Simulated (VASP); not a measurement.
# CaS (Oldhamite) (Fm-3m) in VASP: further runs

CaS (Oldhamite) is run at these levels: PBE; tasks: single point.

Program: VASP 6.6.1. These are calculated values, not measurements. Logs are shortened: lines on timing, memory, paths and dates and some standing lists are left out, and cuts for length are marked.

## 1. The cell of the first run

The structure is cubic, space group Fm-3m (No. 225). The conventional cell has a = 5.609 Å, b = 5.609 Å, c = 5.609 Å, α = 90.00°, β = 90.00°, γ = 90.00°. Within 3.7 Å of Ca (site symmetry m-3m) lie 6 S at 2.80 Å. S (site symmetry m-3m) has 6 Ca at 2.80 Å within 3.7 Å.

## 2. Single point, PBE (volume scaled by 0.96)

Contents of INCAR:

```
SYSTEM = CaS
  PREC = Accurate
  ENCUT = 500
  EDIFF = 1E-6
  ISMEAR = -1
  SIGMA = 0.05
  LREAL = .False.
  LASPH = .True.
  NELM = 120
  ALGO = Normal
  ISIF = 2
  LWAVE = .False.
  LCHARG = .True.
  GGA = PE
  LELF = .True.
  LVHAR = .True.
  NBANDS = 15
  GGA_COMPAT = .False.
```

Contents of KPOINTS:

```
Automatic mesh
0
Gamma
  8 8 8
  0 0 0
```

Contents of POSCAR:

```
CaS
1.0
    0.0000000000      2.8045763709      2.8045763709
    2.8045763709      0.0000000000      2.8045763709
    2.8045763709      2.8045763709      0.0000000000
Ca S
1 1
Direct
    0.0000000000      0.0000000000      0.0000000000
    0.5000000000      0.5000000000      0.5000000000
```

Potentials or basis: VASP PAW PBE potentials, release 64 (Ca_sv, S).

Started as:

```sh
> cat potpaw_PBE.64/Ca_sv/POTCAR potpaw_PBE.64/S/POTCAR > POTCAR
> mpirun -np 1 vasp_std > vasp.out
```

OUTCAR:

```text
SYSTEM = CaS
   PREC = Accurate
   ENCUT = 500
   EDIFF = 1E-6
   ISMEAR = -1
   LREAL = .False.
   LASPH = .True.
   NELM = 120
   ISIF = 2
   GGA = PE

 ion  position               nearest neighbor table
   1  0.000  0.000  0.000-   2 2.80   2 2.80   2 2.80   2 2.80   2 2.80   2 2.80
   2  0.500  0.500  0.500-   1 2.80   1 2.80   1 2.80   1 2.80   1 2.80   1 2.80

  LATTYP: Found a face centered cubic cell.
 ALAT       =     5.6091527418

  Lattice vectors:

 A1 = (   0.0000000000,   2.8045763709,   2.8045763709)
 A2 = (   2.8045763709,   0.0000000000,   2.8045763709)
 A3 = (   2.8045763709,   2.8045763709,   0.0000000000)

Analysis of symmetry for initial positions (statically):
=====================================================================
 Subroutine PRICEL returns:
 Original cell was already a primitive cell.

 Routine SETGRP: Setting up the symmetry group for a
 face centered cubic supercell.

 Subroutine GETGRP returns: Found 48 space group operations
 (whereof 48 operations were pure point group operations)
 out of a pool of 48 trial point group operations.

The static configuration has the point symmetry O_h .

Analysis of symmetry for dynamics (positions and initial velocities):
=====================================================================
 Subroutine PRICEL returns:
 Original cell was already a primitive cell.

 Routine SETGRP: Setting up the symmetry group for a
 face centered cubic supercell.

 Subroutine GETGRP returns: Found 48 space group operations
 (whereof 48 operations were pure point group operations)
 out of a pool of 48 trial point group operations.

The dynamic configuration has the point symmetry O_h .

 Subroutine INISYM returns: Found 48 space group operations
 (whereof 48 operations are pure point group operations),
 and found     1 'primitive' translations

----------------------------------------------------------------------------------------

                                     Primitive cell

  volume of cell :      44.1196

  direct lattice vectors                    reciprocal lattice vectors
     0.000000000  2.804576371  2.804576371    -0.178280044  0.178280044  0.178280044
     2.804576371  0.000000000  2.804576371     0.178280044 -0.178280044  0.178280044
     2.804576371  2.804576371  0.000000000     0.178280044  0.178280044 -0.178280044

  length of vectors
[... 91 lines left out ...]
   TEBEG  =    0.0;   TEEND  =   0.0 temperature during run
   PSTRESS=    0.0 pullay stress
   NELECT =      16.0000    total number of electrons
   NUPDOWN=      -1.0000    fix difference up-down
   EMIN   =  10.00;   EMAX   =-10.00  energy-range for DOS
   EFERMI =   0.00;   METHOD = LEGACY
   ISMEAR =    -1;   SIGMA  =   0.05  broadening in eV -4-tet -1-fermi 0-gaus
   EFERMI_NEDOS =   21; number of points for ismear=-14 and -15
   IALGO  =     38    algorithm
   IMIX   =      4    mixing-type and parameters
     AMIX     =   0.40;   BMIX     =  1.00
     AMIX_MAG =   1.60;   BMIX_MAG =  1.00
  volume/ion in A,a.u.               =      22.06       148.87
  Fermi-wavevector in a.u.,A,eV,Ry     =   1.167448  2.206157 18.543855  1.362935
  Thomas-Fermi vector in A             =   2.303948
   LORBIT       =      0    0 simple, 1 ext, 2 COOP (PROOUT), +10 PAW based schemes
   GGA     = PE    functional components
   LHFCALC =     F    Hartree Fock is set to
   AEXX    =    0.0000 exact exchange contribution
   IVDW    =     0    specifies the selected vdW correction
   LEPSILON=     F    determine dielectric tensor
   LRPA    =     F    only Hartree local field effects (RPA)
 non-spin polarized calculation
  energy-cutoff  :      500.00
  volume of cell :       44.12
 maximum number of plane-waves:      1139
 NGX is ok and might be reduce to    30
   NGX = 15   NGY = 15   NGZ = 15

 number of electron      15.9999998 magnetization

 Free energy of the ion-electron system (eV)
  ---------------------------------------------------
  ext. energy  EPLUGINS =         0.00000000
  ---------------------------------------------------
  free energy    TOTEN  =       -10.33592984 eV

  energy without entropy =      -10.33592984  energy(sigma->0) =      -10.33592984

 E-fermi :   4.0177     XC(G=0):  -9.5136

 val. band max:        3.0602201996   @ k =   0.0000   0.0000   0.0000
 cond. band min:       5.3071963517   @ k =   0.5000   0.5000   0.0000
 fundamental gap:      2.2469761521
 Fermi energy:         4.0176587737

 k-point     1 :       0.0000    0.0000    0.0000
  band No.  band energies     occupation
      1     -35.9822      2.00000
      2     -16.9679      2.00000
      3     -16.9679      2.00000
      4     -16.9679      2.00000
      5      -8.4208      2.00000
      6       3.0602      2.00000
      7       3.0602      2.00000
      8       3.0602      2.00000
      9       7.2125      0.00000
     10       7.2125      0.00000
     11       7.2125      0.00000
     12       7.4995      0.00000
     13       7.8468      0.00000
     14       7.8468      0.00000
[... 401 lines left out ...]
      2     -17.1350      2.00000
      3     -17.0277      2.00000
      4     -16.9993      2.00000
      5      -7.5572      2.00000
      6       0.2957      2.00000
      7       1.4739      2.00000
      8       1.8088      2.00000
      9       8.1067      0.00000
     10       8.4423      0.00000
     11       9.6610      0.00000
     12      10.0275      0.00000
     13      10.2987      0.00000
     14      11.2748      0.00000
     15      12.7007      0.00000

 [... further k-points ...]

------------------------ aborting loop because EDIFF is reached ----------------------------------------

  FORCE on cell =-STRESS in cart. coord.  units (eV):
  Direction    XX          YY          ZZ          XY          YZ          ZX
  --------------------------------------------------------------------------------------
  -------------------------------------------------------------------------------------
  Total        1.0054664      1.0054664      1.0054664      0.0000000      0.0000000      0.0000000
  in kB       36.5129017     36.5129017     36.5129017      0.0000000      0.0000000      0.0000000
  external PRESSURE =      36.5129017 kB  Pullay stress =       0.0000000 kB

 VOLUME and BASIS-vectors are now :
 -----------------------------------------------------------------------------
  energy-cutoff  :      500.00
  volume of cell :       44.12
      direct lattice vectors                 reciprocal lattice vectors
     0.000000000  2.804576371  2.804576371    -0.178280044  0.178280044  0.178280044
     2.804576371  0.000000000  2.804576371     0.178280044 -0.178280044  0.178280044
     2.804576371  2.804576371  0.000000000     0.178280044  0.178280044 -0.178280044

 POSITION                                       TOTAL-FORCE (eV/Angst)
 -----------------------------------------------------------------------------------
      0.00000      0.00000      0.00000         0.000000      0.000000      0.000000
      2.80458      2.80458      2.80458        -0.000000      0.000000     -0.000000
 -----------------------------------------------------------------------------------
    total drift:                               -0.000000      0.000000      0.000000

  FREE ENERGIE OF THE ION-ELECTRON SYSTEM (eV)
  ---------------------------------------------------
  free  energy   TOTEN  =       -10.3359298362 eV

  energy  without entropy=      -10.3359298362  energy(sigma->0) =      -10.33592984
```

stdout:

```text
POSCAR found type information on POSCAR CaS
 POSCAR found :  2 types and       2 ions
 scaLAPACK will be used
 LDA part: xc-table for (Slater+PW92), standard interpolation
 POSCAR, INCAR and KPOINTS ok, starting setup
 FFT: planning ... GRIDC
 FFT: planning ... GRID_SOFT
 FFT: planning ... GRID
 WAVECAR not read
 entering main loop
```

Wall time 9.4 s (1 thread of Intel Xeon 6975P-C (Granite Rapids), shared host); peak memory 0.17 GiB.

Results:

```yaml
Free_energy: -10.3359 eV
Pressure: 3.7 GPa
Band_gap_on_the_k_mesh: 2.25 eV, indirect (least direct gap 3.08 eV)
```

Caveat: the cell differs from its parent crystal (volume scaled by 0.96).

## 3. Single point, PBE (volume scaled by 0.98)

Contents of INCAR:

```
  PREC = Accurate
  ENCUT = 500
  EDIFF = 1E-6
  ISMEAR = -1
  SIGMA = 0.05
  LREAL = False
  LASPH = True
  NELM = 120
  ALGO = Normal
  ISIF = 2
  LWAVE = False
  LCHARG = False
  GGA = PE
  NBANDS = 15
  GGA_COMPAT = False
```

Contents of KPOINTS:

```
regular mesh
0
Gamma
  8 8 8
```

Contents of POSCAR:

```
CaS
1.0
    0.0000000000      2.8239188882      2.8239188882
    2.8239188882      0.0000000000      2.8239188882
    2.8239188882      2.8239188882      0.0000000000
Ca S
1 1
Direct
    0.0000000000      0.0000000000      0.0000000000
    0.5000000000      0.5000000000      0.5000000000
```

Potentials or basis: VASP PAW PBE potentials, release 64 (Ca_sv, S).

Started as:

```sh
> cat potpaw_PBE.64/Ca_sv/POTCAR potpaw_PBE.64/S/POTCAR > POTCAR
> mpirun -np 1 vasp_std > vasp.out
```

Wall time 9 s (1 thread of Intel Xeon 6975P-C (Granite Rapids), shared host); peak memory 0.17 GiB.

The run converged. Its results:

| Quantity | Value |
| --- | --- |
| Free energy | -10.3531 eV |
| Pressure | 2.2 GPa |
| Band gap on the k mesh | 2.30 eV, indirect (least direct gap 3.12 eV) |

Levels at points of the mesh, in eV from the valence-band top:
| k point | band 4 | band 5 | band 6 | band 7 | band 8 | band 9 | band 10 | band 11 | band 12 | band 13 |
| --- | --- | --- | --- | --- | --- | --- | --- | --- | --- | --- |
| (0.00, 0.00, 0.00) | -20.09 | -11.41 | 0.00 | 0.00 | 0.00 | 4.16 | 4.16 | 4.16 | 4.31 | 4.78 |
| (0.50, 0.00, 0.00) | -20.11 | -10.54 | -3.18 | -1.21 | -1.21 | 5.27 | 6.15 | 6.28 | 6.28 | 8.31 |
| (0.50, 0.50, 0.00) | -20.15 | -10.76 | -2.33 | -0.82 | -0.82 | 2.30 | 5.65 | 6.15 | 6.89 | 6.89 |

Caveat: the cell differs from its parent crystal (volume scaled by 0.98).

## 4. Single point, PBE

This run uses another cell than the first one, of 22.98 Å³/atom, 1.042 times its volume.

Contents of INCAR:

```
SYSTEM = CaS
ALGO     = Normal         ! electronic algorithm
EDIFF    = 1E-6           ! SCF threshold, eV
ENCUT    = 500            ! plane-wave cutoff, eV
GGA      = PE             ! functional
GGA_COMPAT= .False.      
ISIF     = 2              ! what is computed and relaxed
ISMEAR   = -1             ! smearing method
LASPH    = .True.         ! aspherical terms in the spheres
LCHARG   = .False.        ! write CHGCAR
LREAL    = .False.        ! projectors in reciprocal space
LWAVE    = .False.        ! write WAVECAR
NBANDS   = 15             ! bands
NELM     = 120            ! most SCF steps
PREC     = Accurate       ! precision mode
SIGMA    = 0.05           ! smearing width, eV
```

Contents of KPOINTS:

```
k-points
0
Gamma
  8 8 8
  0 0 0
```

Contents of POSCAR:

```
CaS
1.0
    0.0000000000      2.8430000000      2.8430000000
    2.8430000000      0.0000000000      2.8430000000
    2.8430000000      2.8430000000      0.0000000000
Ca S
1 1
Direct
    0.0000000000      0.0000000000      0.0000000000
    0.5000000000      0.5000000000      0.5000000000
```

Potentials or basis: VASP PAW PBE potentials, release 64 (Ca_sv, S).

Started as:

```sh
> cat potpaw_PBE.64/Ca_sv/POTCAR potpaw_PBE.64/S/POTCAR > POTCAR
> mpirun -np 1 vasp_std > vasp.out
```

OUTCAR:

```text
SYSTEM = CaS
   EDIFF = 1E-6
   ENCUT = 500
   GGA = PE
   ISIF = 2
   ISMEAR = -1
   LASPH = .True.
   LREAL = .False.
   NELM = 120
   PREC = Accurate

 ion  position               nearest neighbor table
   1  0.000  0.000  0.000-   2 2.84   2 2.84   2 2.84   2 2.84   2 2.84   2 2.84
   2  0.500  0.500  0.500-   1 2.84   1 2.84   1 2.84   1 2.84   1 2.84   1 2.84

  LATTYP: Found a face centered cubic cell.
 ALAT       =     5.6860000000

  Lattice vectors:

 A1 = (   0.0000000000,   2.8430000000,   2.8430000000)
 A2 = (   2.8430000000,   0.0000000000,   2.8430000000)
 A3 = (   2.8430000000,   2.8430000000,   0.0000000000)

Analysis of symmetry for initial positions (statically):
=====================================================================
 Subroutine PRICEL returns:
 Original cell was already a primitive cell.

 Routine SETGRP: Setting up the symmetry group for a
 face centered cubic supercell.

 Subroutine GETGRP returns: Found 48 space group operations
 (whereof 48 operations were pure point group operations)
 out of a pool of 48 trial point group operations.

The static configuration has the point symmetry O_h .

Analysis of symmetry for dynamics (positions and initial velocities):
[... 166 lines left out ...]
 k-point     1 :       0.0000    0.0000    0.0000
  band No.  band energies     occupation
      1     -36.4192      2.00000
      2     -17.3998      2.00000
      3     -17.3998      2.00000
      4     -17.3998      2.00000
      5      -8.5799      2.00000
      6       2.7616      2.00000
      7       2.7616      2.00000
      8       2.7616      2.00000
      9       6.9259      0.00000
     10       6.9259      0.00000
     11       6.9259      0.00000
     12       6.9388      0.00000
     13       7.5238      0.00000
     14       7.5238      0.00000
[... 401 lines left out ...]
      2     -17.5387      2.00000
      3     -17.4503      2.00000
      4     -17.4265      2.00000
      5      -7.7955      2.00000
      6       0.1195      2.00000
      7       1.2574      2.00000
      8       1.5866      2.00000
      9       7.7514      0.00000
     10       8.0748      0.00000
     11       9.2189      0.00000
     12       9.5397      0.00000
     13       9.8213      0.00000
     14      10.7888      0.00000
     15      12.0946      0.00000

 [... further k-points ...]
[... 5 lines left out ...]
  --------------------------------------------------------------------------------------
  -------------------------------------------------------------------------------------
  Total        0.2725048      0.2725048      0.2725048      0.0000000      0.0000000      0.0000000
  in kB        9.5000131      9.5000131      9.5000131      0.0000000      0.0000000      0.0000000
  external PRESSURE =       9.5000131 kB  Pullay stress =       0.0000000 kB

 VOLUME and BASIS-vectors are now :
 -----------------------------------------------------------------------------
  energy-cutoff  :      500.00
  volume of cell :       45.96
      direct lattice vectors                 reciprocal lattice vectors
     0.000000000  2.843000000  2.843000000    -0.175870559  0.175870559  0.175870559
     2.843000000  0.000000000  2.843000000     0.175870559 -0.175870559  0.175870559
     2.843000000  2.843000000  0.000000000     0.175870559  0.175870559 -0.175870559

 POSITION                                       TOTAL-FORCE (eV/Angst)
 -----------------------------------------------------------------------------------
      0.00000      0.00000      0.00000        -0.000000      0.000000     -0.000000
      2.84300      2.84300      2.84300         0.000000      0.000000      0.000000
 -----------------------------------------------------------------------------------
    total drift:                               -0.000000      0.000000      0.000000

  FREE ENERGIE OF THE ION-ELECTRON SYSTEM (eV)
  ---------------------------------------------------
  free  energy   TOTEN  =       -10.3625126037 eV

  energy  without entropy=      -10.3625126037  energy(sigma->0) =      -10.36251260
```

stdout:

```text
POSCAR found type information on POSCAR CaS
 POSCAR found :  2 types and       2 ions
 scaLAPACK will be used
 LDA part: xc-table for (Slater+PW92), standard interpolation
 POSCAR, INCAR and KPOINTS ok, starting setup
 FFT: planning ... GRIDC
 FFT: planning ... GRID_SOFT
 FFT: planning ... GRID
 WAVECAR not read
 entering main loop
```

It took 9.3 s on 1 thread of Intel Xeon 6975P-C (Granite Rapids), shared host; peak memory 0.17 GiB.

Results:

| Quantity | Value |
| --- | --- |
| Free energy | -10.3625 eV |
| Pressure | 1.0 GPa |
| Band gap on the k mesh | 2.35 eV, indirect (least direct gap 3.16 eV) |

Levels at points of the mesh, in eV from the valence-band top:
| k point | band 6 | band 7 | band 8 | band 9 | band 10 | band 11 |
| --- | --- | --- | --- | --- | --- | --- |
| (0.00, 0.00, 0.00) | 0.00 | 0.00 | 0.00 | 4.16 | 4.16 | 4.16 |
| (0.50, 0.00, 0.00) | -3.11 | -1.17 | -1.17 | 5.23 | 6.08 | 6.21 |
| (0.50, 0.50, 0.00) | -2.28 | -0.81 | -0.81 | 2.35 | 5.61 | 6.04 |

A k mesh can miss the band edges. As with any semilocal functional, this PBE gap is likely too small.

## 5. Single point, PBE (volume scaled by 1.02)

Contents of INCAR:

```
SYSTEM = CaS
ALGO = Normal ; EDIFF = 1E-6
ENCUT = 500 ; GGA = PE
GGA_COMPAT = .False. ; ISIF = 2
ISMEAR = -1 ; LASPH = .True.
LCHARG = .False. ; LREAL = .False.
LWAVE = .False. ; NBANDS = 15
NELM = 120 ; PREC = Accurate
SIGMA = 0.05
```

KPOINTS is that of step 4.

Contents of POSCAR:

```
CaS
1.0
    0.0000000000      2.8618283633      2.8618283633
    2.8618283633      0.0000000000      2.8618283633
    2.8618283633      2.8618283633      0.0000000000
Ca S
1 1
Direct
    0.0000000000      0.0000000000      0.0000000000
    0.5000000000      0.5000000000      0.5000000000
```

Started as:

```sh
> cat potpaw_PBE.64/Ca_sv/POTCAR potpaw_PBE.64/S/POTCAR > POTCAR
> mpirun -np 1 vasp_std > vasp.out
```

It took 9.4 s on 1 thread of Intel Xeon 6975P-C (Granite Rapids), shared host; peak memory 0.17 GiB.

Results (log left out):

* Free energy: -10.3649 eV
* Pressure: -0.2 GPa
* Band gap on the k mesh: 2.39 eV, indirect (least direct gap 3.19 eV)

Levels at points of the mesh, in eV from the valence-band top:
| k point | band 4 | band 5 | band 6 | band 7 | band 8 | band 9 | band 10 | band 11 | band 12 | band 13 |
| --- | --- | --- | --- | --- | --- | --- | --- | --- | --- | --- |
| (0.00, 0.00, 0.00) | -20.23 | -11.28 | 0.00 | 0.00 | 0.00 | 4.05 | 4.17 | 4.17 | 4.17 | 4.75 |
| (0.50, 0.00, 0.00) | -20.24 | -10.50 | -3.04 | -1.13 | -1.13 | 5.19 | 6.01 | 6.15 | 6.15 | 8.05 |
| (0.50, 0.50, 0.00) | -20.27 | -10.67 | -2.24 | -0.80 | -0.80 | 2.39 | 5.57 | 5.94 | 6.70 | 6.73 |

Caveat: the cell differs from its parent crystal (volume scaled by 1.02).

## 6. Single point, PBE (volume scaled by 1.06)

Contents of INCAR:

```
SYSTEM = CaS
  ALGO = Normal
  EDIFF = 1E-6
  ENCUT = 500
  GGA = PE
  GGA_COMPAT = .False.
  ISIF = 2
  ISMEAR = -1
  LASPH = .True.
  LCHARG = .True.
  LELF = .True.
  LREAL = .False.
  LVHAR = .True.
  LWAVE = .False.
  NBANDS = 15
  NELM = 120
  PREC = Accurate
  SIGMA = 0.05
```

KPOINTS is that of step 5.

Contents of POSCAR:

```
CaS
1.0
    0.0000000000      2.8987592541      2.8987592541
    2.8987592541      0.0000000000      2.8987592541
    2.8987592541      2.8987592541      0.0000000000
Ca S
1 1
Direct
    0.0000000000      0.0000000000      0.0000000000
    0.5000000000      0.5000000000      0.5000000000
```

Potentials or basis: VASP PAW PBE potentials, release 64 (Ca_sv, S).

Started as:

```sh
> cat potpaw_PBE.64/Ca_sv/POTCAR potpaw_PBE.64/S/POTCAR > POTCAR
> mpirun -np 1 vasp_std > vasp.out
```

Wall time 12 s (1 thread of Intel Xeon 6975P-C (Granite Rapids), shared host); peak memory 0.18 GiB.

Results (log left out):

```
Free energy            : -10.3514 eV
Pressure               : -2.2 GPa
Band gap on the k mesh : 2.47 eV, indirect (least direct gap 3.24 eV)
```

Levels at points of the mesh, in eV from the valence-band top:
```tsv
k point	band 5	band 6	band 7	band 8	band 9	band 10	band 11	band 12
(0.00, 0.00, 0.00)	-11.16	0.00	0.00	0.00	3.82	4.16	4.16	4.16
(0.50, 0.00, 0.00)	-10.45	-2.91	-1.05	-1.05	5.11	5.88	6.02	6.02
(0.50, 0.50, 0.00)	-10.59	-2.17	-0.77	-0.77	2.47	5.49	5.75	6.51
```

Caveat: the cell differs from its parent crystal (volume scaled by 1.06). A k mesh can miss the band edges.

## 7. Overview

```tsv
cell	gap on the mesh (eV)	pressure (GPa)
a = 3.966 Å, angles 60.0°, 2 atoms	2.25	3.7
a = 3.994 Å, angles 60.0°, 2 atoms	2.30	2.2
a = 4.021 Å, angles 60.0°, 2 atoms	2.35	1.0
a = 4.047 Å, angles 60.0°, 2 atoms	2.39	-0.2
a = 4.099 Å, angles 60.0°, 2 atoms	2.47	-2.2
```

Alike in all rows: task single point; level PBE; potentials or basis VASP PAW PBE potentials, release 64 (Ca_sv, S); no spin polarisation; k mesh 8 × 8 × 8; cutoff (eV) 500; smearing fermi-dirac 0.05 eV.

Absolute energies hang on the potentials; compare differences alone.
